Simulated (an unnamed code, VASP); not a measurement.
# Cs4Br: VASP beside the unnamed code

```
CELL_PARAMETERS angstrom
7.55815 0.00000 0.00000
0.00000 7.55815 0.00000
0.00000 0.00000 7.55815
ATOMIC_POSITIONS crystal
Cs 0.50000 0.00000 0.00000
Cs 0.00000 0.50000 0.00000
Cs 0.00000 0.00000 0.50000
Cs 0.50000 0.50000 0.50000
Br 0.00000 0.00000 0.00000
```

Alike in both runs: functional PBE; k mesh 6 × 6 × 6; occupations fermi-dirac, width 0.15 eV; no spin polarisation.

The unnamed code relaxed the structure, and its values are those at the end. VASP's run is a single point on that final structure, the one shown.

|  | VASP | unnamed code |
| --- | --- | --- |
| version | VASP 6.6.1 | unnamed code |
| potentials or method | VASP PAW PBE potentials, release 64 (Cs_sv, Br) | scalar-relativistic, plane waves, PAW |
| plane-wave cutoff (eV) | 520 | 420 |
| valence electrons in the cell | 43 | 43 |

```tsv
	VASP	unnamed code	unnamed code less VASP
gap on the k mesh at the Fermi level (eV)	none	none	-
pressure (GPa)	0.0	0.0	0.00
```

A gap of «none» marks a metal or a gap that the smearing closes. The functional is the same, so the differences come from potentials, cutoffs and numerics.

Neither program's run includes spin-orbit coupling.

Run times:

|  | VASP | unnamed code |
| --- | --- | --- |
| wall time | not given | 52 s |
| run on | 1 core | 1 thread |
| processor | AMD EPYC 9R45 (Zen 5) | Arm Neoverse V1 |
| launch command | `mpirun -np 1 vasp_std > vasp.out` | `dft run input.yaml --threads 1 --pin off --max-ram 2048MiB --backend cpu --events-out ev --progress --plain --runs-dir out` |

Each time is that of a single run on a shared host, so it is rough. The unnamed code's time covers its whole relaxation, of 2 steps. The unnamed code was a development build. These times show the scale of the cost.
